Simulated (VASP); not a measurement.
# Al in VASP: single point with PBE

Aim: the single point of Al with PBE.

All numbers are computed with VASP 6.6.1; they aren't measurements. Logs are shortened: lines on timing, memory, paths and dates and some standing lists are left out, and cuts for length are marked.

## Step 1: The cell of the first run

The cell holds a slab with vacuum, 4 atoms: a = 2.920 Å, b = 2.920 Å, c = 29.583 Å, α = 90.00°, β = 90.00°, γ = 120.00°.

## Step 2: Single point, PBE

Contents of INCAR:

```
PREC = Accurate
ENCUT = 400
EDIFF = 1E-6
ISMEAR = 1
SIGMA = 0.1
LREAL = False
LASPH = True
NELM = 120
ALGO = Normal
ISIF = 2
LWAVE = False
LCHARG = True
LDIPOL = True
IDIPOL = 3
DIPOL = 0.5 0.5 0.682
GGA = PE
LELF = True
LVHAR = True
LVACPOTAV = True
NBANDS = 14
GGA_COMPAT = False
NELMDL = -8
```

Contents of KPOINTS:

```
Automatic mesh
0
Gamma
  15 15 1
```

Contents of POSCAR:

```
Al
1.0
    1.4602435473      2.5292160153      0.0000000000
   -2.9204870946      0.0000000000      0.0000000000
    0.0000000000      0.0000000000     29.5828597695
Al
4
Direct
    0.6666666667      0.3333333333      0.5662197964
    0.3333333333      0.6666666667      0.6436804065
    0.0000000000      0.0000000000      0.7199784120
    0.6666666667      0.3333333333      0.7974375429
```

Potentials or basis: VASP PAW PBE potentials, release 64 (Al).

Launch:

```sh
cat potpaw_PBE.64/Al/POTCAR > POTCAR
mpirun -np 1 vasp_std > vasp.out
```

OUTCAR:

```text
PREC = Accurate
   ENCUT = 400
   EDIFF = 1E-6
   ISMEAR = 1
   LREAL = False
   LASPH = True
   NELM = 120
   ISIF = 2
   GGA = PE
   NELMDL = -8

 ion  position               nearest neighbor table
   1  0.667  0.333  0.566-   2 2.85   2 2.85   2 2.85
   2  0.333  0.667  0.644-   3 2.82   3 2.82   3 2.82   1 2.85   1 2.85   1 2.85
   3  0.000  0.000  0.720-   2 2.82   2 2.82   2 2.82   4 2.84   4 2.84   4 2.84
   4  0.667  0.333  0.797-   3 2.84   3 2.84   3 2.84

  LATTYP: Found a hexagonal cell.
 ALAT       =     2.9204870946
 C/A-ratio  =    10.1294266373

  Lattice vectors:

 A1 = (   1.4602435473,   2.5292160153,   0.0000000000)
 A2 = (  -2.9204870946,   0.0000000000,   0.0000000000)
 A3 = (   0.0000000000,   0.0000000000,  29.5828597695)

Analysis of symmetry for initial positions (statically):
=====================================================================
 Subroutine PRICEL returns:
 Original cell was already a primitive cell.

 Routine SETGRP: Setting up the symmetry group for a
 hexagonal supercell.

 Subroutine GETGRP returns: Found 12 space group operations
 (whereof  6 operations were pure point group operations)
 out of a pool of 24 trial point group operations.

The static configuration has the point symmetry C_3v.
 The point group associated with its full space group is D_3d.

Analysis of symmetry for dynamics (positions and initial velocities):
=====================================================================
 Subroutine PRICEL returns:
 Original cell was already a primitive cell.

 Routine SETGRP: Setting up the symmetry group for a
 hexagonal supercell.

 Subroutine GETGRP returns: Found 12 space group operations
 (whereof  6 operations were pure point group operations)
 out of a pool of 24 trial point group operations.

The dynamic configuration has the point symmetry C_3v.
 The point group associated with its full space group is D_3d.

 Subroutine INISYM returns: Found 12 space group operations
 (whereof  6 operations are pure point group operations),
 and found     1 'primitive' translations

----------------------------------------------------------------------------------------

                                     Primitive cell

  volume of cell :     218.5151

  direct lattice vectors                    reciprocal lattice vectors
     1.460243547  2.529216015  0.000000000     0.000000000  0.395379435  0.000000000
    -2.920487095  0.000000000  0.000000000    -0.342408635  0.197689718  0.000000000
     0.000000000  0.000000000 29.582859770     0.000000000  0.000000000  0.033803358

  length of vectors
     2.920487095  2.920487095 29.582859770     0.395379435  0.395379435  0.033803358

  position of ions in fractional coordinates (direct lattice)
     0.666666667  0.333333333  0.566219796
     0.333333333  0.666666667  0.643680407
     0.000000000  0.000000000  0.719978412
     0.666666667  0.333333333  0.797437543

  ion indices of the primitive-cell ions
   primitive index   ion index
                 1           1
                 2           2
                 3           3
                 4           4

----------------------------------------------------------------------------------------

 KPOINTS: Automatic mesh

Automatic generation of k-mesh.
 Grid dimensions read from file:
 generate k-points for:   15   15    1

 Generating k-lattice:

  Cartesian coordinates                     Fractional coordinates (reciprocal lattice)
     0.000000000  0.026358629  0.000000000     0.066666667  0.000000000  0.000000000
    -0.022827242  0.013179315  0.000000000     0.000000000  0.066666667  0.000000000
     0.000000000  0.000000000  0.033803358     0.000000000  0.000000000  1.000000000

  Length of vectors
     0.026358629  0.026358629  0.033803358

  Shift w.r.t. Gamma in fractional coordinates (k-lattice)
     0.000000000  0.000000000  0.000000000

 Subroutine IBZKPT returns following result:
 ===========================================

 Found     27 irreducible k-points:

 Following reciprocal coordinates:
            Coordinates               Weight
  0.000000  0.000000  0.000000      1.000000
  0.066667  0.000000  0.000000      6.000000
  0.133333  0.000000  0.000000      6.000000
  0.200000  0.000000  0.000000      6.000000
  0.266667  0.000000  0.000000      6.000000
  0.333333  0.000000  0.000000      6.000000
[... 16 lines left out ...]
  0.333333  0.200000  0.000000     12.000000
  0.400000  0.200000  0.000000      6.000000
 [... further k-points ...]
   k-points           NKPTS =     27   k-points in BZ     NKDIM =     27   number of bands    NBANDS=     14
   number of dos      NEDOS =    301   number of ions     NIONS =      4
   total plane-waves  NPLWV =  78400
   dimension x,y,z NGX =    20 NGY =   20 NGZ =  196
   dimension x,y,z NGXF=    40 NGYF=   40 NGZF=  392
   ions per type =               4
   NGX,Y,Z   is equivalent  to a cutoff of  11.38, 11.38, 11.01 a.u.
   NGXF,Y,Z  is equivalent  to a cutoff of  22.77, 22.77, 22.03 a.u.
 SYSTEM =  unknown system
   PREC   = accura    normal or accurate (medium, high low for compatibility)
   ISTART =      0    job   : 0-new  1-cont  2-samecut
   ICHARG =      2    charge: 1-file 2-atom 10-const
   ISPIN  =      1    spin polarized calculation?
   LNONCOLLINEAR =      F non collinear calculations
   LSORBIT =      F    spin-orbit coupling
   LASPH  =      T    aspherical Exc in radial PAW
   ENCUT  =  400.0 eV  29.40 Ry    5.42 a.u.   4.76  4.76 48.24*2*pi/ulx,y,z
   NELM   =    120;   NELMIN=  2; NELMDL= -8     # of ELM steps
   EDIFF  = 0.1E-05   stopping-criterion for ELM
   LREAL  =      F    real-space projection
   EDIFFG = 0.1E-04   stopping-criterion for IOM
   NSW    =      0    number of steps for IOM
   IBRION =     -1    ionic relax: 0-MD 1-quasi-New 2-CG
   NFREE  =      0    steps in history (QN), initial steepest desc. (CG)
   ISIF   =      2    stress and relaxation
   ISYM   =      2    0-nonsym 1-usesym 2-fastsym
   POTIM  = 0.5000    time-step for ionic-motion
   TEBEG  =    0.0;   TEEND  =   0.0 temperature during run
   PSTRESS=    0.0 pullay stress
   NELECT =      12.0000    total number of electrons
   NUPDOWN=      -1.0000    fix difference up-down
   EMIN   =  10.00;   EMAX   =-10.00  energy-range for DOS
   EFERMI =   0.00;   METHOD = LEGACY
   ISMEAR =     1;   SIGMA  =   0.10  broadening in eV -4-tet -1-fermi 0-gaus
   EFERMI_NEDOS =   21; number of points for ismear=-14 and -15
   IALGO  =     38    algorithm
   IMIX   =      4    mixing-type and parameters
     AMIX     =   0.40;   BMIX     =  1.00
     AMIX_MAG =   1.60;   BMIX_MAG =  1.00
  volume/ion in A,a.u.               =      54.63       368.65
  Fermi-wavevector in a.u.,A,eV,Ry     =   0.622264  1.175909  5.268348  0.387213
  Thomas-Fermi vector in A             =   1.682059
   LORBIT       =      0    0 simple, 1 ext, 2 COOP (PROOUT), +10 PAW based schemes
   GGA     = PE    functional components
   LHFCALC =     F    Hartree Fock is set to
   AEXX    =    0.0000 exact exchange contribution
   IVDW    =     0    specifies the selected vdW correction
   LEPSILON=     F    determine dielectric tensor
   LRPA    =     F    only Hartree local field effects (RPA)
 non-spin polarized calculation
 Methfessel and Paxton  Order N= 1 SIGMA  =   0.10
  energy-cutoff  :      400.00
  volume of cell :      218.52
 maximum number of plane-waves:      4009
 NGX is ok and might be reduce to    20

 dipolmoment           0.000000      0.000000     -0.000046 electrons x Angstroem

 number of electron      12.0000000 magnetization

 dipolmoment           0.000000      0.000000      0.000132 electrons x Angstroem

 Free energy of the ion-electron system (eV)
  ---------------------------------------------------
  ext. energy  EPLUGINS =         0.00000000
  ---------------------------------------------------
  free energy    TOTEN  =       -14.15561580 eV

  energy without entropy =      -14.15286040  energy(sigma->0) =      -14.15469733

 E-fermi :  -0.2939     XC(G=0):  -3.7663

 val. band max:       -0.3027141035   @ k =   0.0667   0.0000   0.0000
 cond. band min:      -0.2735032327   @ k =   0.2667   0.2000   0.0000
 fundamental gap:      0.0292108708
 Fermi energy:        -0.2939306536

 k-point     1 :       0.0000    0.0000    0.0000
  band No.  band energies     occupation
      1     -10.9556      2.00000
      2      -9.8204      2.00000
      3      -8.1439      2.00000
      4      -5.7911      2.00000
      5      -3.4003      2.00000
      6      -0.3985      2.05854
      7       2.0763      0.00000
      8       3.3101      0.00000
      9       3.6294      0.00000
     10       4.2441      0.00000
     11       4.3534      0.00000
     12       5.6388      0.00000
     13       5.7117      0.00000
     14       7.4965      0.00000

 k-point     2 :       0.0667    0.0000    0.0000
  band No.  band energies     occupation
      1     -10.8531      2.00000
      2      -9.7184      2.00000
      3      -8.0427      2.00000
      4      -5.6900      2.00000
      5      -3.3041      2.00000
      6      -0.3027      1.14803
      7       2.1723      0.00000
      8       3.4113      0.00000
      9       3.7328      0.00000
     10       4.3439      0.00000
     11       4.4552      0.00000
     12       5.7367      0.00000
     13       5.8060      0.00000
     14       7.5517      0.00000
[... 343 lines left out ...]
      1      -6.0123      2.00000
      2      -4.9108      2.00000
      3      -3.3158      2.00000
      4      -3.0836      2.00000
      5      -1.9960      2.00000
      6      -0.9411      2.00000
      7      -0.3391      1.68430
      8      -0.1400     -0.05172
      9       0.9667     -0.00000
     10       1.4232     -0.00000
     11       2.0978      0.00000
     12       2.7177      0.00000
     13       4.1928      0.00000
     14       4.4643      0.00000

 k-point    24 :       0.4000    0.2000    0.0000
  band No.  band energies     occupation
      1      -4.6460      2.00000
      2      -4.6194      2.00000
      3      -3.5772      2.00000
      4      -3.5421      2.00000
      5      -2.1392      2.00000
      6      -1.6107      2.00000
      7      -0.3880      2.03557
      8       0.1253     -0.00000
      9       0.7568     -0.00000
     10       1.1481     -0.00000
     11       2.4080      0.00000
     12       2.6805      0.00000
     13       2.9663      0.00000
     14       4.7293      0.00000

 [... further k-points ...]

------------------------ aborting loop because EDIFF is reached ----------------------------------------

  FORCE on cell =-STRESS in cart. coord.  units (eV):
  Direction    XX          YY          ZZ          XY          YZ          ZX
  --------------------------------------------------------------------------------------
  -------------------------------------------------------------------------------------
  Total       -2.0307027     -2.0307027     -0.0104652      0.0000000      0.0000000      0.0000000
  in kB      -14.8893441    -14.8893441     -0.0767320      0.0000000      0.0000000      0.0000000
  external PRESSURE =      -9.9518067 kB  Pullay stress =       0.0000000 kB

 VOLUME and BASIS-vectors are now :
 -----------------------------------------------------------------------------
  energy-cutoff  :      400.00
  volume of cell :      218.52
      direct lattice vectors                 reciprocal lattice vectors
     1.460243547  2.529216015  0.000000000     0.000000000  0.395379435  0.000000000
    -2.920487095  0.000000000  0.000000000    -0.342408635  0.197689718  0.000000000
     0.000000000  0.000000000 29.582859770     0.000000000  0.000000000  0.033803358

 POSITION                                       TOTAL-FORCE (eV/Angst)
 -----------------------------------------------------------------------------------
      0.00000      1.68614     16.75040         0.000000     -0.000000      0.000850
     -1.46024      0.84307     19.04191         0.000000     -0.000000     -0.002172
      0.00000      0.00000     21.29902        -0.000000     -0.000000      0.002172
      0.00000      1.68614     23.59048        -0.000000      0.000000     -0.000850
 -----------------------------------------------------------------------------------
    total drift:                               -0.000000     -0.000000      0.003404

  FREE ENERGIE OF THE ION-ELECTRON SYSTEM (eV)
  ---------------------------------------------------
  free  energy   TOTEN  =       -14.1556157983 eV

  energy  without entropy=      -14.1528603990  energy(sigma->0) =      -14.15469733

 vacuum level on the upper side and lower side of the slab         3.669         3.666
```

Wall time 1.8 min (1 thread of Intel Xeon 8481C, shared host); peak memory 0.27 GiB.

Results:

| Property | Result |
| --- | --- |
| Free energy | -14.1556 eV |
| Band gap on the k mesh | zero (bands 6 and 7 overlap by 1.91 eV) |

Forces in eV/Å, atoms in the order of the input:
```
Al   0.000  0.000  0.001
Al   0.000  0.000 -0.002
Al   0.000  0.000  0.002
Al   0.000  0.000 -0.001
```

Levels at points of the mesh, in eV from the Fermi level:
```tsv
k point	band 3	band 4	band 5	band 6	band 7	band 8	band 9	band 10
(0.00, 0.00, 0.00)	-7.85	-5.50	-3.11	-0.10	2.37	3.60	3.92	4.54
```

The gap in the log of VASP goes by the Fermi energy; the results here count the filled bands.